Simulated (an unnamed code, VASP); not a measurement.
This is a calculation of NiO2 for the unnamed code.

Contents of input.yaml:

```yaml
crystal:
  lattice:
    - [2.9121517351, 0.0, 0.0]
    - [-1.4560758676, 2.5219973823, 0.0]
    - [0.0, 0.0, 10.55527]
  atoms:
    - { symbol: Ni, position: [0.0, 0.0, 0.5], spin: 1.0 }
    - { symbol: Ni, position: [0.0, 0.0, 0.0], spin: 1.0 }
    - { symbol: O, position: [0.3333333333, 0.6666666667, 0.589079] }
    - { symbol: O, position: [0.3333333333, 0.6666666667, 0.910921] }
    - { symbol: O, position: [0.6666666667, 0.3333333333, 0.410921] }
    - { symbol: O, position: [0.6666666667, 0.3333333333, 0.089079] }
hamiltonian:
  xc: pbesol
  pseudopotentials: { kind: paw }
magnetization:
  spin_polarized: true
kpoints:
  mp_grid: { grid: [10, 10, 3] }
scf:
  occupations: { method: fermi_dirac, width: 0.05 }
output:
  forces: true
  stress: true
  eigenvalues: true
```

Potentials or basis: unnamed-code PAW.

Launch:

```sh
$ dft run input.yaml --threads 1 --pin off --max-ram 3584MiB --backend cpu --events-out ev --progress --plain --runs-dir out
```

Translate it to VASP 6.6.1. Potentials there: VASP PAW PBE potentials, release 64 (Ni, O).

As run (the cutoff follows the program's own potentials):

INCAR

```
ALGO = Normal ; EDIFF = 1E-6
ENCUT = 520 ; GGA = PS
ISIF = 2 ; ISMEAR = -1
ISPIN = 2 ; LASPH = True
LCHARG = False ; LMAXMIX = 4
LORBIT = 11 ; LREAL = False
LWAVE = False ; MAGMOM = 1 1 0 0 0 0
NBANDS = 35 ; NELM = 150
PREC = Accurate ; SIGMA = 0.05
```

KPOINTS

```
k-points
0
Gamma
  10 10 3
```

Contents of POSCAR:

```
NiO2
1.0
    2.9121517351      0.0000000000      0.0000000000
   -1.4560758676      2.5219973823      0.0000000000
    0.0000000000      0.0000000000     10.5552700000
Ni O
2 4
Direct
    0.0000000000      0.0000000000      0.5000000000
    0.0000000000      0.0000000000      0.0000000000
    0.3333333333      0.6666666667      0.5890790000
    0.3333333333      0.6666666667      0.9109210000
    0.6666666667      0.3333333333      0.4109210000
    0.6666666667      0.3333333333      0.0890790000
```

Potentials or basis: VASP PAW PBE potentials, release 64 (Ni, O).

Command:

```console
$ cat potpaw_PBE.64/Ni/POTCAR potpaw_PBE.64/O/POTCAR > POTCAR
$ mpirun -np 1 vasp_std > vasp.out
```

Both were run:

|  | VASP | unnamed code | unnamed code less VASP |
| --- | --- | --- | --- |
| gap on the k mesh at the Fermi level (eV) | 0.90 | 0.91 | +0.016 |
| least direct gap on the mesh (eV) | 1.19 | 1.20 | +0.012 |
| pressure (GPa) | -15.0 | -15.2 | -0.24 |
| traceless stress, the component that is largest in VASP (GPa) | 6.90 | 7.24 | +0.345 |
| rms of the force components (eV/Å) | 0.466 | 0.487 | +0.0211 |
| net moment per atom (μB) | 0.00 | 0.00 | 0.000 |

VASP's potentials were made for PBE, not for PBEsol. Atom by atom the forces differ by 0.021 eV/Å (rms over components). The functional is the same, so the differences come from potentials, cutoffs and numerics. VASP's potentials hold 44 valence electrons a cell and the unnamed code's 60, so a difference there can come from the potentials and not from the codes.

Noted on the unnamed code's run: odd divisions of the mesh miss points on the zone boundary, where band edges often lie, so the gap on the mesh can be too wide.

Cost of the runs:

|  | unnamed code | VASP |
| --- | --- | --- |
| wall time | 7.8 s | not given |
| run on | 1 thread | 1 core |
| processor | Intel Xeon at 2.3 GHz | Intel Xeon Platinum 8259CL (Skylake/Cascade Lake) |
| launch command | `dft run input.yaml --threads 1 --pin off --max-ram 3584MiB --backend cpu --events-out ev --progress --plain --runs-dir out` | `mpirun -np 1 vasp_std > vasp.out` |

Each time is that of a single run on a shared host, so it is rough. A run may also have computed things that aren't shown. The unnamed code was a development build. These times show the scale of the cost.
